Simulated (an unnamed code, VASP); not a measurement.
BiTe3: VASP beside the unnamed code

```
Bi Te
1.0
     2.15840    1.24615    8.29153
    -2.15840    1.24615    8.29153
     0.00000   -2.49230    8.29153
Bi Te
1 3
Direct
  0.60743 0.60743 0.60743
  0.19482 0.19482 0.19482
  0.02272 0.02272 0.02272
  0.77652 0.77652 0.77652
```

Alike in both runs: functional r2SCAN; k mesh 4 × 4 × 4; occupations fermi-dirac, width 0.05 eV; no spin polarisation.

```csv
,VASP,unnamed code
version,VASP 6.6.1,unnamed code
potentials or method,"VASP PAW PBE potentials, release 64 (Bi_d, Te)",unnamed-code PAW
plane-wave cutoff (eV),550,500
valence electrons in the cell,33,63
task,single point,band structure
```

|  | VASP | unnamed code | unnamed code less VASP |
| --- | --- | --- | --- |
| gap on the k mesh at the Fermi level (eV) | none | none | - |
| pressure (GPa) | -0.8 | -0.7 | +0.03 |
| traceless stress, the component that is largest in VASP (GPa) | -0.85 | -0.84 | +0.003 |
| rms of the force components (eV/Å) | 0.091 | 0.094 | +0.0029 |

VASP's potentials were made for PBE, not for r2SCAN. Atom by atom the forces differ by 0.003 eV/Å (rms over components). A gap of «none» marks a metal or a gap that the smearing closes. VASP's potentials hold 33 valence electrons a cell and the unnamed code's 63, so a difference there can come from the potentials and not from the codes.

The k mesh is coarse, so the values compare programs but aren't converged. Spin-orbit coupling is off throughout.

Time and hardware:

|  | VASP | unnamed code |
| --- | --- | --- |
| wall time | not given | 22 s |
| run on | 1 core | 2 threads |
| processor | Intel Xeon 8481C | Intel Xeon Platinum 8375C (Ice Lake) |
| launch command | `mpirun -np 1 vasp_std > vasp.out` | `dft run input.yaml --threads 2 --pin off --max-ram 5632MiB --backend cpu --events-out ev --progress --plain --runs-dir out` |

Each run was timed once on a shared host, so it is rough. A run may also have computed things that aren't shown. The unnamed code was a development build.
